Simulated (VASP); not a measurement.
# BP in VASP: further runs, part 2 of 2

VASP 6.6.1. The steps go on from the part before.

**4. Single point, PBE+D3(BJ) (layers slid over each other)**

Contents of INCAR:

```
PREC = Accurate
ENCUT = 420
EDIFF = 1E-6
ISMEAR = 0
SIGMA = 0.05
LREAL = F
LASPH = T
NELM = 120
ALGO = Normal
ISIF = 2
LWAVE = F
LCHARG = F
LDIPOL = T
IDIPOL = 3
DIPOL = 0.5 0.5 0.350
GGA = PE
IVDW = 12
NBANDS = 16
GGA_COMPAT = F
NELMDL = -8
```

Contents of KPOINTS:

```
regular mesh
0
Gamma
  9 9 1
```

Contents of POSCAR:

```
BP
1.0
    3.2059829824      0.0000000000      0.0000000000
   -1.6029914912      2.7764627069      0.0000000000
    0.0000000000      0.0000000000     17.5000000000
B P
2 2
Direct
    0.3333333333      0.6666666667      0.2571428571
    0.5555555556      0.4444444444      0.4428571429
    0.6666666667      0.3333333333      0.2571428571
    0.2222222222      0.7777777778      0.4428571429
```

Potentials or basis: VASP PAW PBE potentials, release 64 (B, P).

On the command line:

```bash
$ cat potpaw_PBE.64/B/POTCAR potpaw_PBE.64/P/POTCAR > POTCAR
$ mpirun -np 1 vasp_std > vasp.out
```

OUTCAR:

```text
PREC = Accurate
   ENCUT = 420
   EDIFF = 1E-6
   ISMEAR = 0
   LREAL = F
   LASPH = T
   NELM = 120
   ISIF = 2
   GGA = PE
   IVDW = 12
   NELMDL = -8
 IVDW          = 12

 ion  position               nearest neighbor table
   1  0.333  0.667  0.257-   3 1.85   3 1.85   3 1.85
   2  0.556  0.444  0.443-   4 1.85   4 1.85   4 1.85
   3  0.667  0.333  0.257-   1 1.85   1 1.85   1 1.85
   4  0.222  0.778  0.443-   2 1.85   2 1.85   2 1.85

  LATTYP: Found a hexagonal cell.
 ALAT       =     3.2059829824
 C/A-ratio  =     5.4585442581

  Lattice vectors:

 A1 = (   3.2059829824,   0.0000000000,   0.0000000000)
 A2 = (  -1.6029914912,   2.7764627069,   0.0000000000)
 A3 = (   0.0000000000,   0.0000000000,  17.5000000000)

Analysis of symmetry for initial positions (statically):
=====================================================================
 Subroutine PRICEL returns:
 Original cell was already a primitive cell.

 Routine SETGRP: Setting up the symmetry group for a
 hexagonal supercell.

 Subroutine GETGRP returns: Found  4 space group operations
 (whereof  2 operations were pure point group operations)
 out of a pool of 24 trial point group operations.

The static configuration has the point symmetry C_1h.
 The point group associated with its full space group is C_2h.

Analysis of symmetry for dynamics (positions and initial velocities):
=====================================================================
 Subroutine PRICEL returns:
 Original cell was already a primitive cell.

 Routine SETGRP: Setting up the symmetry group for a
 hexagonal supercell.

 Subroutine GETGRP returns: Found  4 space group operations
 (whereof  2 operations were pure point group operations)
 out of a pool of 24 trial point group operations.

The dynamic configuration has the point symmetry C_1h.
 The point group associated with its full space group is C_2h.

 Subroutine INISYM returns: Found  4 space group operations
 (whereof  2 operations are pure point group operations),
[... 126 lines left out ...]
   AEXX    =    0.0000 exact exchange contribution
   IVDW    =    12    specifies the selected vdW correction
   LEPSILON=     F    determine dielectric tensor
   LRPA    =     F    only Hartree local field effects (RPA)
 non-spin polarized calculation
 Gauss-broadening in eV      SIGMA  =   0.05
  energy-cutoff  :      420.00
  volume of cell :      155.77
 maximum number of plane-waves:      3119
 NGX is ok and might be reduce to    24
   NGX = 11   NGY = 11   NGZ = 59

 number of electron      16.0000001 magnetization

 dipolmoment           0.000000      0.000000     -0.000000 electrons x Angstroem

 Free energy of the ion-electron system (eV)
  ---------------------------------------------------
  ext. energy  EPLUGINS =         0.00000000
  ---------------------------------------------------
  free energy    TOTEN  =       -24.13623307 eV

  energy without entropy =      -24.13623307  energy(sigma->0) =      -24.13623307

 E-fermi :  -1.1209     XC(G=0):  -4.2726

 val. band max:       -1.3825828153   @ k =   0.4444   0.3333   0.0000
 cond. band min:      -0.8038450409   @ k =   0.4444   0.4444   0.0000
 fundamental gap:      0.5787377745
 Fermi energy:        -1.1209057191

 k-point     1 :       0.0000    0.0000    0.0000
  band No.  band energies     occupation
      1     -15.4838      2.00000
      2     -15.0237      2.00000
      3      -6.6372      2.00000
      4      -4.6117      2.00000
      5      -3.2262      2.00000
      6      -3.2098      2.00000
[... 433 lines left out ...]
      3      -9.4922      2.00000
      4      -9.1551      2.00000
      5      -7.2242      2.00000
      6      -6.9669      2.00000
[... 8 lines left out ...]
     15       6.6027      0.00000
     16       7.0680      0.00000

 [... further k-points ...]

------------------------ aborting loop because EDIFF is reached ----------------------------------------

 vacuum level on the upper side and lower side of the slab       (xc-potential included)        -0.147        -0.147

 Edisp (eV)   -0.76515

 E8    (eV) :    -0.2917

  FORCE on cell =-STRESS in cart. coord.  units (eV):
  Direction    XX          YY          ZZ          XY          YZ          ZX
  --------------------------------------------------------------------------------------
  -------------------------------------------------------------------------------------
  Total      -0.35553    -0.44488     1.29651    -0.07737     0.25353    -0.43913
  in kB      -3.65676    -4.57570    13.33509    -0.79582     2.60767    -4.51662
  external pressure =        1.70 kB  Pullay stress =        0.00 kB

 VOLUME and BASIS-vectors are now :
 -----------------------------------------------------------------------------
  energy-cutoff  :      420.00
  volume of cell :      155.77
      direct lattice vectors                 reciprocal lattice vectors
     3.205982982  0.000000000  0.000000000     0.311916815  0.180085257  0.000000000
    -1.602991491  2.776462707  0.000000000     0.000000000  0.360170514  0.000000000
     0.000000000  0.000000000 17.500000000     0.000000000  0.000000000  0.057142857

 POSITION                                       TOTAL-FORCE (eV/Angst)
 -----------------------------------------------------------------------------------
     -0.00000      1.85098      4.50000        -0.020383      0.011768     -0.119387
      1.06866      1.23398      7.75000         0.020383     -0.011768      0.119387
      1.60299      0.92549      4.50000         0.155482     -0.089767     -0.284479
     -0.53433      2.15947      7.75000        -0.155482      0.089767      0.284479
 -----------------------------------------------------------------------------------
    total drift:                                0.000000     -0.000000     -0.000003

  FREE ENERGIE OF THE ION-ELECTRON SYSTEM (eV)
  ---------------------------------------------------
  free  energy   TOTEN  =       -24.9013860225 eV

  energy  without entropy=      -24.9013860225  energy(sigma->0) =      -24.90138602

 vacuum level on the upper side and lower side of the slab         3.615         3.615
```

Wall time 85 s (1 thread of Intel Xeon 8481C, shared host); peak memory 0.26 GiB.

What came out:

```
Free energy                : -24.9014 eV
Largest force              : 0.336 eV/Å
Band gap on the k mesh     : 0.58 eV (least direct gap 0.60 eV)
Dispersion energy per atom : -0.191 eV
```

Forces in eV/Å, atoms in the order of the input:
```
B   -0.020  0.012 -0.119
B    0.020 -0.012  0.119
P    0.155 -0.090 -0.284
P   -0.155  0.090  0.284
```

Levels at points of the mesh, in eV from the valence-band top:
```csv
k point,band 5,band 6,band 7,band 8,band 9,band 10,band 11,band 12
"(0.00, 0.00, 0.00)",-1.84,-1.83,-1.76,-1.72,3.85,4.45,4.46,4.59
```

Caveat: the cell differs from its parent crystal (layers slid over each other); semilocal functionals underestimate gaps, and a narrow one can read as zero.

**5. The runs side by side**

| cell | gap on the mesh (eV) | largest force (eV/Å) |
| --- | --- | --- |
| as given, atomic positions A | 0.01 | 0.20 |
| as given, atomic positions B | 0.77 | 0.04 |
| as given, atomic positions C | 0.58 | 0.34 |

Alike in all rows: task single point; level PBE+D3(BJ); potentials or basis VASP PAW PBE potentials, release 64 (B, P); no spin polarisation; k mesh 9 × 9 × 1; cutoff (eV) 420; smearing gaussian 0.05 eV.

Caveats: semilocal functionals underestimate gaps, and a narrow one can read as zero.

Total energies depend on the potentials used, so only differences within one code and one set of settings carry meaning.
